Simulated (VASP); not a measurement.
Li, 4 atoms in the cell. The structure is hexagonal, space group P6_3/mmc (No. 194). The conventional cell has a = 3.034 Å, b = 3.034 Å, c = 10.216 Å, α = 90.00°, β = 90.00°, γ = 120.00°. Within 4.0 Å of Li (site symmetry -3m) lie 12 Li at 3.03 to 3.10 Å. Within 4.0 Å of Li (site symmetry -6m2) lie 12 Li at 3.03 to 3.10 Å. This isn't the form of Li at room conditions, which is bcc.

| Item | Value |
| --- | --- |
| Program | VASP 6.6.1 |
| Task | single point |
| Functional | RPBE |
| Potentials or basis | VASP PAW PBE potentials, release 64 (Li_sv) |
| Cutoff | 750 eV |
| k mesh | 1 × 6 × 2 |
| Occupations | tetrahedron |
| Spin | no spin polarisation |
| Dipole correction | no |
| Further INCAR settings | ALGO = Normal; EDIFF = 1e-06; NBANDS = 14; ISYM = 0 |

Potentials or basis: VASP PAW PBE potentials, release 64 (Li_sv).

Run with:

```bash
$ cat potpaw_PBE.64/Li_sv/POTCAR > POTCAR
$ mpirun -np 1 vasp_std > vasp.out
```

Hardware: 1 thread of Intel Xeon 8259CL, with other jobs on the host.

Question: How long does it take, and how much memory?

Answer: Wall time 4.7 min on 1 thread of Intel Xeon 8259CL, with other jobs on the host, peak memory 0.24 GiB. Counts: scf iterations 115, k points 8.
